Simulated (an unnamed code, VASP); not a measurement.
**Ru in VASP and in the unnamed code**

File POSCAR:

```
Ru
1.0
    2.7058000000      0.0000000000      0.0000000000
   -1.3529000000      2.3432915376      0.0000000000
    0.0000000000      0.0000000000      4.2819000000
Ru
2
Direct
    0.3333333333      0.6666666667      0.2500000000
    0.6666666667      0.3333333333      0.7500000000
```

Contents of INCAR.step1:

```
SYSTEM = Ru
PREC = Accurate
ENCUT = 550
ISMEAR = 0
SIGMA = 0.2
LREAL = .FALSE.
LASPH = .TRUE.
NELM = 120
GGA = PE
ALGO = Normal
EDIFF = 1E-5
LWAVE = .TRUE.
LCHARG = .FALSE.
GGA_COMPAT = .FALSE.
IBRION = 2
ISIF = 3
EDIFFG = -0.005
NELMIN = 4
NSW = 100
```

File INCAR.step2:

```
SYSTEM = Ru
PREC = Accurate
ENCUT = 550
EDIFF = 1E-7
ISMEAR = 0
SIGMA = 0.2
LREAL = .FALSE.
LASPH = .TRUE.
NELM = 120
ALGO = Normal
ISIF = 3
LWAVE = .FALSE.
LCHARG = .FALSE.
METAGGA = R2SCAN
LMIXTAU = .TRUE.
IBRION = 2
NSW = 80
EDIFFG = -0.001
ISTART = 1
GGA_COMPAT = .FALSE.
NELMIN = 4
```

File KPOINTS:

```
Automatic mesh
0
G
  18 18 12
  0 0 0
```

Input for the unnamed code:

```yaml
crystal:
  lattice:
    - [2.7058, 0.0, 0.0]
    - [-1.3529, 2.3432915376, 0.0]
    - [0.0, 0.0, 4.2819]
  atoms:
    - { symbol: Ru, position: [0.3333333333, 0.6666666667, 0.25] }
    - { symbol: Ru, position: [0.6666666667, 0.3333333333, 0.75] }
scf:
  occupations: { method: gaussian, width: 0.2 }
output:
  forces: true
  stress: true
  eigenvalues: true
  write_density: true
  write_potential: true
  elf: true
  volumetric_format: npy
hamiltonian:
  xc: r2scan
relax:
  f_tol: 0.001
  max_steps: 60
  cell: { stress_tol: 0.03 }
kpoints:
  mp_grid: { grid: [18, 18, 12] }
```

Alike in both runs: task relaxation of cell and atoms; functional r2SCAN; k mesh 18 × 18 × 12; occupations gaussian, width 0.2 eV; no spin polarisation.

|  | VASP | unnamed code |
| --- | --- | --- |
| version | VASP 6.6.1 | unnamed code |
| potentials or method | VASP PAW PBE potentials, release 64 (Ru_pv) | scalar-relativistic, plane waves, PAW |
| plane-wave cutoff (eV) | 550 | 500 |
| valence electrons in the cell | 28 | 32 |

|  | VASP | unnamed code | unnamed code less VASP |
| --- | --- | --- | --- |
| gap on the k mesh at the Fermi level, each at its own relaxed structure (eV) | none | none | - |
| relaxed volume (Å³/atom) | 13.56 | 13.49 | -0.060 |
| relaxed length of the cell vector where the two differ most in proportion (Å) | 4.270 | 4.263 | -0.0068 |

VASP's potentials were made for PBE, not for r2SCAN. A gap of «none» marks a metal or a gap that the smearing closes. VASP's potentials hold 28 valence electrons a cell and the unnamed code's 32, so a difference there can come from the potentials and not from the codes.

Cost of the runs:

|  | VASP | unnamed code |
| --- | --- | --- |
| wall time | not given | 14 s |
| run on | 1 core | 8 threads |
| processor | Intel Xeon 6975P-C (Granite Rapids) | Arm Neoverse V1 |
| launch command | `mpirun -np 1 vasp_std > vasp.out` | `dft run input.yaml --threads 8 --pin off --max-ram 20480MiB --backend cpu --events-out ev --progress --plain --runs-dir out` |

Each run was timed once on a shared host, so it is rough. The unnamed code's time covers its whole relaxation, of 5 steps. The unnamed code was a development build. These times show the scale of the cost.
